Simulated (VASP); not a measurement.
# Bi2Te3 (R-3m) in VASP: notebook

The runs below take Bi2Te3 through relaxation of cell and atoms, single point, with PBE+D4, r2SCAN, PBE.

Everything below comes from runs of VASP 6.6.1. Logs are shortened: lines on timing, memory, paths and dates and some standing lists are left out, and cuts for length are marked.

## Step 1: The cell of the first run

The structure is trigonal, space group R-3m (No. 166). The conventional cell has a = 4.386 Å, b = 4.386 Å, c = 30.497 Å, α = 90.00°, β = 90.00°, γ = 120.00°. Bi (site symmetry 3m) has 6 Te at 3.07 to 3.25 Å within 4.0 Å. Within 4.0 Å of Te (site symmetry 3m) lie 3 Bi at 3.07 Å and 3 Te at 3.64 Å. Within 4.6 Å of Te (site symmetry -3m) lie 6 Bi at 3.25 Å and 12 Te at 4.39 to 4.55 Å.

## Step 2: Relaxation of cell and atoms, PBE+D4

The input, INCAR:

```
  ALGO = Normal
  EDIFF = 1E-7
  EDIFFG = -0.01
  ENCUT = 500
  GGA = PE
  GGA_COMPAT = F
  IBRION = 2
  ISIF = 3
  ISMEAR = -1
  IVDW = 13
  KPAR = 8
  LASPH = T
  LCHARG = F
  LREAL = F
  LWAVE = F
  NELM = 120
  NELMIN = 4
  NSW = 60
  PREC = Accurate
  SIGMA = 0.05
```

The input, KPOINTS:

```
k-points
0
Gamma
  7 7 7
```

The input, POSCAR:

```
Bi2Te3
1.0
    2.1930000000      1.2661291403     10.1656666667
   -2.1930000000      1.2661291403     10.1656666667
    0.0000000000     -2.5322582807     10.1656666667
Bi Te
2 3
Direct
    0.6000000000      0.6000000000      0.6000000000
    0.4000000000      0.4000000000      0.4000000000
    0.7905000000      0.7905000000      0.7905000000
    0.2095000000      0.2095000000      0.2095000000
    0.0000000000      0.0000000000      0.0000000000
```

Potentials or basis: VASP PAW PBE potentials, release 64 (Bi_d, Te).

The run is started by

```
> cat potpaw_PBE.64/Bi_d/POTCAR potpaw_PBE.64/Te/POTCAR > POTCAR
> mpirun -np 8 vasp_std > vasp.out
```

OUTCAR:

```text
EDIFF = 1E-7
   EDIFFG = -0.01
   ENCUT = 500
   GGA = PE
   IBRION = 2
   ISIF = 3
   ISMEAR = -1
   IVDW = 13
   LASPH = T
   LREAL = F
   NELM = 120
   NELMIN = 4
   NSW = 60
   PREC = Accurate

 ion  position               nearest neighbor table
   1  0.600  0.600  0.600-   4 3.07   4 3.07   4 3.07   5 3.25   5 3.25   5 3.25
   2  0.400  0.400  0.400-   3 3.07   3 3.07   3 3.07   5 3.25   5 3.25   5 3.25
   3  0.791  0.791  0.791-   2 3.07   2 3.07   2 3.07   4 3.64   4 3.64   4 3.64
   4  0.209  0.209  0.209-   1 3.07   1 3.07   1 3.07   3 3.64   3 3.64   3 3.64
   5  0.000  0.000  0.000-   1 3.25   2 3.25   1 3.25   1 3.25   2 3.25   2 3.25

  LATTYP: Found a trigonal (rhomboedric) cell.
 ALAT       =    10.4763118882
 COS(alpha) =     0.9123624111

  Lattice vectors:

 A1 = (   2.1930000000,   1.2661291403,  10.1656666667)
 A2 = (  -2.1930000000,   1.2661291403,  10.1656666667)
 A3 = (   0.0000000000,  -2.5322582807,  10.1656666667)

Analysis of symmetry for initial positions (statically):
=====================================================================
 Subroutine PRICEL returns:
 Original cell was already a primitive cell.

 Routine SETGRP: Setting up the symmetry group for a
 trigonal (rhombohedral) supercell.

 Subroutine GETGRP returns: Found 12 space group operations
 (whereof 12 operations were pure point group operations)
 out of a pool of 12 trial point group operations.

The static configuration has the point symmetry D_3d.

Analysis of symmetry for dynamics (positions and initial velocities):
=====================================================================
 Subroutine PRICEL returns:
 Original cell was already a primitive cell.

 Routine SETGRP: Setting up the symmetry group for a
 trigonal (rhombohedral) supercell.

 Subroutine GETGRP returns: Found 12 space group operations
 (whereof 12 operations were pure point group operations)
 out of a pool of 12 trial point group operations.

The dynamic configuration has the point symmetry D_3d.

 Subroutine INISYM returns: Found 12 space group operations
 (whereof 12 operations are pure point group operations),
 and found     1 'primitive' translations

----------------------------------------------------------------------------------------

                                     Primitive cell

  volume of cell :     169.3572

  direct lattice vectors                    reciprocal lattice vectors
     2.193000000  1.266129140 10.165666667     0.227998176  0.131634808  0.032790111
    -2.193000000  1.266129140 10.165666667    -0.227998176  0.131634808  0.032790111
     0.000000000 -2.532258281 10.165666667     0.000000000 -0.263269617  0.032790111

  length of vectors
    10.476311888 10.476311888 10.476311888     0.265303755  0.265303755  0.265303755

  position of ions in fractional coordinates (direct lattice)
     0.600000000  0.600000000  0.600000000
[... 74 lines left out ...]
 SYSTEM =  unknown system
   PREC   = accura    normal or accurate (medium, high low for compatibility)
   ISTART =      0    job   : 0-new  1-cont  2-samecut
   ICHARG =      2    charge: 1-file 2-atom 10-const
   ISPIN  =      1    spin polarized calculation?
   LNONCOLLINEAR =      F non collinear calculations
   LSORBIT =      F    spin-orbit coupling
   LASPH  =      T    aspherical Exc in radial PAW
   ENCUT  =  500.0 eV  36.75 Ry    6.06 a.u.  19.10 19.10 19.10*2*pi/ulx,y,z
   NELM   =    120;   NELMIN=  4; NELMDL= -5     # of ELM steps
   EDIFF  = 0.1E-06   stopping-criterion for ELM
   LREAL  =      F    real-space projection
   EDIFFG = -.1E-01   stopping-criterion for IOM
   NSW    =     60    number of steps for IOM
   IBRION =      2    ionic relax: 0-MD 1-quasi-New 2-CG
   NFREE  =      1    steps in history (QN), initial steepest desc. (CG)
   ISIF   =      3    stress and relaxation
   ISYM   =      2    0-nonsym 1-usesym 2-fastsym
   POTIM  = 0.5000    time-step for ionic-motion
   TEBEG  =    0.0;   TEEND  =   0.0 temperature during run
   PSTRESS=    0.0 pullay stress
   NELECT =      48.0000    total number of electrons
   NUPDOWN=      -1.0000    fix difference up-down
   EMIN   =  10.00;   EMAX   =-10.00  energy-range for DOS
   EFERMI =   0.00;   METHOD = LEGACY
   ISMEAR =    -1;   SIGMA  =   0.05  broadening in eV -4-tet -1-fermi 0-gaus
   EFERMI_NEDOS =   21; number of points for ismear=-14 and -15
   IALGO  =     38    algorithm
   IMIX   =      4    mixing-type and parameters
     AMIX     =   0.40;   BMIX     =  1.00
     AMIX_MAG =   1.60;   BMIX_MAG =  1.00
  volume/ion in A,a.u.               =      33.87       228.58
  Fermi-wavevector in a.u.,A,eV,Ry     =   1.075360  2.032136 15.733774  1.156400
  Thomas-Fermi vector in A             =   2.211215
   LORBIT       =      0    0 simple, 1 ext, 2 COOP (PROOUT), +10 PAW based schemes
   GGA     = PE    functional components
   LHFCALC =     F    Hartree Fock is set to
   AEXX    =    0.0000 exact exchange contribution
   IVDW    =    13    specifies the selected vdW correction
   LEPSILON=     F    determine dielectric tensor
   LRPA    =     F    only Hartree local field effects (RPA)
 conjugate gradient relaxation of ions
 non-spin polarized calculation
  energy-cutoff  :      500.00
  volume of cell :      169.36
 maximum number of plane-waves:      4322
 NGX is ok and might be reduce to    80

--------------------------------------- Ionic step        1  -------------------------------------------

 number of electron      48.0000004 magnetization

 Free energy of the ion-electron system (eV)
  ---------------------------------------------------
  ext. energy  EPLUGINS =         0.00000000
  ---------------------------------------------------
  free energy    TOTEN  =       -18.33584518 eV

  energy without entropy =      -18.33566708  energy(sigma->0) =      -18.33575613

------------------------ aborting loop because EDIFF is reached ----------------------------------------

  DFT-D4 for vdW energy calculation

  Edisp (eV):   -2.45697
[... 292 lines left out ...]
--------------------------------------- Ionic step        8  -------------------------------------------

 number of electron      48.0000006 magnetization

 Free energy of the ion-electron system (eV)
  ---------------------------------------------------
  ext. energy  EPLUGINS =         0.00000000
  ---------------------------------------------------
  free energy    TOTEN  =       -18.32165200 eV

  energy without entropy =      -18.32144098  energy(sigma->0) =      -18.32154649

 E-fermi :   6.4360     XC(G=0):  -9.3598

 val. band max:        6.3068649929   @ k =   0.0000   0.0000   0.0000
 cond. band min:       6.5601212282   @ k =   0.0000   0.0000   0.0000
 fundamental gap:      0.2532562353
 Fermi energy:         6.4360350617

 k-point     1 :       0.0000    0.0000    0.0000
  band No.  band energies     occupation
      1     -16.9132      2.00000
      2     -16.9132      2.00000
      3     -16.9116      2.00000
      4     -16.9116      2.00000
      5     -16.9048      2.00000
      6     -16.9035      2.00000
[... 733 lines left out ...]
     27       8.1421      0.00000
     28       8.6252      0.00000

 [... further k-points ...]

------------------------ aborting loop because EDIFF is reached ----------------------------------------

  DFT-D4 for vdW energy calculation

  Edisp (eV):   -2.47303
[... 28 lines left out ...]
  FREE ENERGIE OF THE ION-ELECTRON SYSTEM (eV)
  ---------------------------------------------------
  free  energy   TOTEN  =       -20.7946791589 eV

  energy  without entropy=      -20.7944681352  energy(sigma->0) =      -20.79457365

 reached required accuracy - stopping structural energy minimisation
```

It took 34 min on 8 MPI ranks of AMD EPYC 7R43 (Zen 3), shared host; peak memory 1.1 GiB.

Results:

* Free energy: -20.7947 eV
* Relaxed volume: 33.64 Å³/atom
* Relaxed cell: a = 10.407 Å, b = 10.407 Å, c = 10.407 Å, α = 24.33°, β = 24.33°, γ = 24.33°
* Space group after relaxing (to 0.1 Å): R-3m (No. 166)
* Energy gained by relaxing: 0.4 meV/atom
* Ionic steps: 8
* Pressure after relaxing: 0.0 GPa
* Largest force after relaxing: 0.006 eV/Å
* Band gap on the k mesh: 0.25 eV
* Dispersion energy per atom: -0.495 eV

Forces in eV/Å, atoms in the order of the input:
```
Bi   0.000  0.000 -0.001
Bi   0.000  0.000  0.001
Te   0.000  0.000  0.006
Te   0.000  0.000 -0.006
Te   0.000  0.000  0.000
```

The path:
| step | energy change (eV) | largest force (eV/Å) | pressure (GPa) | volume (Å³) |
| --- | --- | --- | --- | --- |
| 1 | 0.0000 | 0.0363 | -0.36 | 169.36 |
| 2 | -0.0009 | 0.0527 | 0.26 | 167.50 |
| 3 | -0.0014 | 0.0178 | 0.01 | 168.21 |
| 4 | -0.0016 | 0.0160 | 0.01 | 168.20 |
| 5 | -0.0018 | 0.0128 | 0.00 | 168.17 |
| 6 | -0.0018 | 0.0138 | 0.00 | 168.17 |
| 7 | -0.0018 | 0.0107 | -0.01 | 168.18 |
| 8 | -0.0019 | 0.0058 | -0.04 | 168.22 |

Final structure:
```
CELL_PARAMETERS angstrom
2.19335 1.26633 10.09413
-2.19335 1.26633 10.09413
0.00000 -2.53266 10.09413
ATOMIC_POSITIONS crystal
Bi 0.59988 0.59988 0.59988
Bi 0.40012 0.40012 0.40012
Te 0.79067 0.79067 0.79067
Te 0.20933 0.20933 0.20933
Te 0.00000 0.00000 0.00000
```

Levels at points of the mesh, in eV from the valence-band top:
```
           k point  band 20  band 21  band 22  band 23  band 24  band 25  band 26  band 27  band 28
(0.00, 0.00, 0.00)    -1.76    -1.76    -0.90    -0.90     0.00     0.25     0.62     0.62     1.94
```

Caveat: spin-orbit coupling is left out, which moves the levels of the heavy elements. A k mesh can miss the band edges.

## Step 3: Single point, r2SCAN

This run uses another cell than the first one, of 32.52 Å³/atom.

Edit POSCAR of step 2 so:

```diff
@@ -2,5 +2,5 @@
 1.0
-    2.1930000000      1.2661291403     10.1656666667
-   -2.1930000000      1.2661291403     10.1656666667
-    0.0000000000     -2.5322582807     10.1656666667
+    2.1633612316      1.2490171894     10.0282759508
+   -2.1633612316      1.2490171894     10.0282759508
+    0.0000000000     -2.4980343789     10.0282759508
 Bi Te
```

The input, INCAR.step1:

```
  PREC = Accurate
  ENCUT = 520
  ISMEAR = -1
  SIGMA = 0.05
  LREAL = F
  LASPH = T
  NELM = 60
  NBANDS = 32
  GGA = PE
  ALGO = Normal
  EDIFF = 1E-4
  LWAVE = T
  LCHARG = F
```

The input, INCAR.step2:

```
  PREC = Accurate
  ENCUT = 520
  EDIFF = 1E-6
  ISMEAR = -1
  SIGMA = 0.05
  LREAL = F
  LASPH = T
  NELM = 60
  ALGO = Normal
  ISIF = 2
  LWAVE = F
  LCHARG = F
  METAGGA = R2SCAN
  LMIXTAU = T
  NBANDS = 32
  ISTART = 1
```

The input, KPOINTS:

```
Automatic mesh
0
Gamma
  7 7 7
```

Potentials or basis: VASP PAW PBE potentials, release 64 (Bi_d, Te).

The run is started by

```
> cat potpaw_PBE.64/Bi_d/POTCAR potpaw_PBE.64/Te/POTCAR > POTCAR
> cp INCAR.step1 INCAR
> mpirun -np 1 vasp_std > vasp.out
> cp INCAR.step2 INCAR
> mpirun -np 1 vasp_std > vasp.out
```

OUTCAR:

```text
PREC = Accurate
   ENCUT = 520
   EDIFF = 1E-6
   ISMEAR = -1
   LREAL = F
   LASPH = T
   NELM = 60
   ISIF = 2
   METAGGA = R2SCAN
   ISTART = 1

 ion  position               nearest neighbor table
   1  0.600  0.600  0.600-   4 3.03   4 3.03   4 3.03   5 3.20   5 3.20   5 3.20
   2  0.400  0.400  0.400-   3 3.03   3 3.03   3 3.03   5 3.20   5 3.20   5 3.20
   3  0.791  0.791  0.791-   2 3.03   2 3.03   2 3.03   4 3.59   4 3.59   4 3.59
   4  0.209  0.209  0.209-   1 3.03   1 3.03   1 3.03   3 3.59   3 3.59   3 3.59
   5  0.000  0.000  0.000-   1 3.20   1 3.20   2 3.20   2 3.20   1 3.20   2 3.20

  LATTYP: Found a trigonal (rhomboedric) cell.
 ALAT       =    10.3347227492
 COS(alpha) =     0.9123624111

  Lattice vectors:

 A1 = (   2.1633612316,   1.2490171894,  10.0282759508)
 A2 = (  -2.1633612316,   1.2490171894,  10.0282759508)
 A3 = (   0.0000000000,  -2.4980343789,  10.0282759508)

Analysis of symmetry for initial positions (statically):
=====================================================================
 Subroutine PRICEL returns:
 Original cell was already a primitive cell.

 Routine SETGRP: Setting up the symmetry group for a
 trigonal (rhombohedral) supercell.

 Subroutine GETGRP returns: Found 12 space group operations
 (whereof 12 operations were pure point group operations)
 out of a pool of 12 trial point group operations.

The static configuration has the point symmetry D_3d.

Analysis of symmetry for dynamics (positions and initial velocities):
=====================================================================
 Subroutine PRICEL returns:
 Original cell was already a primitive cell.

 Routine SETGRP: Setting up the symmetry group for a
 trigonal (rhombohedral) supercell.

 Subroutine GETGRP returns: Found 12 space group operations
 (whereof 12 operations were pure point group operations)
 out of a pool of 12 trial point group operations.

The dynamic configuration has the point symmetry D_3d.

 Subroutine INISYM returns: Found 12 space group operations
[... 125 lines left out ...]
  Fermi-wavevector in a.u.,A,eV,Ry     =   1.090093  2.059977 16.167843  1.188303
  Thomas-Fermi vector in A             =   2.226310
   LORBIT       =      0    0 simple, 1 ext, 2 COOP (PROOUT), +10 PAW based schemes
   METAGGA = R2SCAN    functional components
   LHFCALC =     F    Hartree Fock is set to
   AEXX    =    0.0000 exact exchange contribution
   IVDW    =     0    specifies the selected vdW correction
   LEPSILON=     F    determine dielectric tensor
   LRPA    =     F    only Hartree local field effects (RPA)
 non-spin polarized calculation
  energy-cutoff  :      520.00
  volume of cell :      162.58
 maximum number of plane-waves:      4399
 NGX is ok and might be reduce to    80

 number of electron      48.0000005 magnetization

 Free energy of the ion-electron system (eV)
  ---------------------------------------------------
  ext. energy  EPLUGINS =         0.00000000
  ---------------------------------------------------
  free energy    TOTEN  =      -194.41180723 eV

  energy without entropy =     -194.41176036  energy(sigma->0) =     -194.41178379

 E-fermi :   6.9494     XC(G=0): -10.0447

 val. band max:        6.7142264706   @ k =   0.0000   0.0000   0.0000
 cond. band min:       7.1961485176   @ k =   0.0000   0.0000   0.0000
 fundamental gap:      0.4819220470
 Fermi energy:         6.9494285183

 k-point     1 :       0.0000    0.0000    0.0000
  band No.  band energies     occupation
      1     -17.3898      2.00000
      2     -17.3898      2.00000
      3     -17.3876      2.00000
      4     -17.3876      2.00000
      5     -17.3732      2.00000
      6     -17.3714      2.00000
[... 829 lines left out ...]
     31      11.3201      0.00000
     32      11.3881      0.00000

 [... further k-points ...]

------------------------ aborting loop because EDIFF is reached ----------------------------------------

  FORCE on cell =-STRESS in cart. coord.  units (eV):
  Direction    XX          YY          ZZ          XY          YZ          ZX
  --------------------------------------------------------------------------------------
  -------------------------------------------------------------------------------------
  Total        3.8542105      3.8542105      3.9663975      0.0000000     -0.0000000      0.0000000
  in kB       37.9814049     37.9814049     39.0869550      0.0000000     -0.0000000      0.0000000
  external PRESSURE =      38.3499216 kB  Pullay stress =       0.0000000 kB

 VOLUME and BASIS-vectors are now :
 -----------------------------------------------------------------------------
  energy-cutoff  :      520.00
  volume of cell :      162.58
      direct lattice vectors                 reciprocal lattice vectors
     2.163361232  1.249017189 10.028275951     0.231121827  0.133438249  0.033239346
    -2.163361232  1.249017189 10.028275951    -0.231121827  0.133438249  0.033239346
     0.000000000 -2.498034379 10.028275951     0.000000000 -0.266876498  0.033239346

 POSITION                                       TOTAL-FORCE (eV/Angst)
 -----------------------------------------------------------------------------------
      0.00000     -0.00000     18.05090         0.000000      0.000000     -0.013214
      0.00000     -0.00000     12.03393         0.000000     -0.000000      0.013214
      0.00000     -0.00000     23.78206         0.000000      0.000000     -0.002806
      0.00000     -0.00000      6.30277         0.000000     -0.000000      0.002806
      0.00000      0.00000      0.00000         0.000000      0.000000     -0.000000
 -----------------------------------------------------------------------------------
    total drift:                               -0.000000     -0.000000     -0.000000

  FREE ENERGIE OF THE ION-ELECTRON SYSTEM (eV)
  ---------------------------------------------------
  free  energy   TOTEN  =      -194.4118072328 eV

  energy  without entropy=     -194.4117603571  energy(sigma->0) =     -194.41178379
```

OUTCAR.step1:

```text
PREC = Accurate
   ENCUT = 520
   ISMEAR = -1
   LREAL = F
   LASPH = T
[... 1072 lines left out ...]
      0.00000     -0.00000     12.03393         0.000000      0.000000     -0.081217
      0.00000     -0.00000     23.78206         0.000000     -0.000000      0.241980
      0.00000     -0.00000      6.30277         0.000000      0.000000     -0.241980
      0.00000      0.00000      0.00000         0.000000      0.000000     -0.000000
 -----------------------------------------------------------------------------------
    total drift:                               -0.000000     -0.000000     -0.000000

  FREE ENERGIE OF THE ION-ELECTRON SYSTEM (eV)
  ---------------------------------------------------
  free  energy   TOTEN  =       -18.2043673755 eV

  energy  without entropy=      -18.2041578470  energy(sigma->0) =      -18.20426261
```

It took 62 min on 1 thread of Intel Xeon Platinum 8488C (Sapphire Rapids), shared host; peak memory 1.2 GiB.

Results:

* Free energy: -194.4118 eV
* Pressure: 3.8 GPa
* Largest force: 0.013 eV/Å
* Band gap on the k mesh: 0.48 eV

Forces on the atoms (eV/Å):
```
Bi   0.000  0.000 -0.013
Bi   0.000  0.000  0.013
Te   0.000  0.000 -0.003
Te   0.000  0.000  0.003
Te   0.000  0.000  0.000
```

Stress tensor (GPa, compression positive):
```
3.80 0.00 0.00
0.00 3.80 0.00
0.00 0.00 3.91
```

Levels at points of the mesh, in eV from the valence-band top:
| k point | band 21 | band 22 | band 23 | band 24 | band 25 | band 26 | band 27 | band 28 |
| --- | --- | --- | --- | --- | --- | --- | --- | --- |
| (0.00, 0.00, 0.00) | -2.04 | -1.13 | -1.13 | 0.00 | 0.48 | 0.59 | 0.59 | 2.09 |

Caveat: the cell stands under pressure; the PAW data sets were made with another functional, which shifts forces and pressure a little; spin-orbit coupling is left out, which moves the levels of the heavy elements. r2SCAN opens gaps a little over a GGA but as a rule still falls short of measured ones.

[end of part 1 of 2]
